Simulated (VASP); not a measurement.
**Ag: single point with PBE+D3(BJ)**

System: Ag, a slab with vacuum.

```
Ag
1.0
     5.78413    0.00000    0.00000
     2.89207    5.00921    0.00000
     0.00000    0.00000   21.22273
Ag
12
Direct
  0.16667 0.16667 0.11780
  0.66667 0.16667 0.11780
  0.16667 0.66667 0.11780
  0.66667 0.66667 0.11780
  0.83333 0.33333 0.22906
  0.33333 0.33333 0.22906
  0.83333 0.83333 0.22906
  0.33333 0.83333 0.22906
  0.00021 0.99992 0.33979
  0.50020 0.99995 0.33976
  0.00000 0.50001 0.33981
  0.50025 0.49987 0.33979
```

* Program: VASP 6.6.1
* Task: single point
* Functional: PBE
* Dispersion: D3(BJ)
* Potentials or basis: VASP PAW PBE potentials, release 64 (Ag)
* Cutoff: 400 eV
* k mesh: 6 × 6 × 1
* Occupations: methfessel-paxton, width 0.1 eV
* Spin: no spin polarisation
* Dipole correction: no
* Further INCAR settings: ALGO = Normal; EDIFF = 1e-06; NBANDS = 78; NELMDL = -8

The largest force is 0.039 eV/Å and the band gap on the k mesh is zero (bands 66 and 67 overlap by 0.68 eV). The dispersion energy per atom is -0.404 eV.

Forces on the atoms (eV/Å):
```
Ag   0.000  0.000  0.039
Ag   0.000  0.000  0.039
Ag   0.000  0.000  0.039
Ag   0.000  0.000  0.039
Ag   0.001  0.000 -0.035
Ag   0.000  0.001 -0.035
Ag   0.001 -0.001 -0.036
Ag   0.000  0.000 -0.035
Ag   0.000 -0.001 -0.004
Ag  -0.002  0.001 -0.002
Ag   0.004 -0.002 -0.005
Ag  -0.003  0.002 -0.004
```

Levels at points of the mesh, in eV from the Fermi level:
```csv
k point,band 64,band 65,band 66,band 67,band 68,band 69
"(0.00, 0.00, 0.00)",0.39,0.39,0.39,0.42,1.33,1.33
"(0.50, 0.00, 0.00)",-2.27,-0.11,-0.11,0.32,0.33,1.23
"(0.50, 0.50, 0.00)",-2.27,-0.11,-0.11,0.33,0.33,1.23
"(0.00, 0.50, 0.00)",-2.27,-0.11,-0.11,0.33,0.33,1.23
```

Run time: 38 min on 1 thread of Intel Xeon 8259CL (shared host), peak memory 0.75 GiB.

Caveat: there is no dipole correction, which matters where the two faces differ.
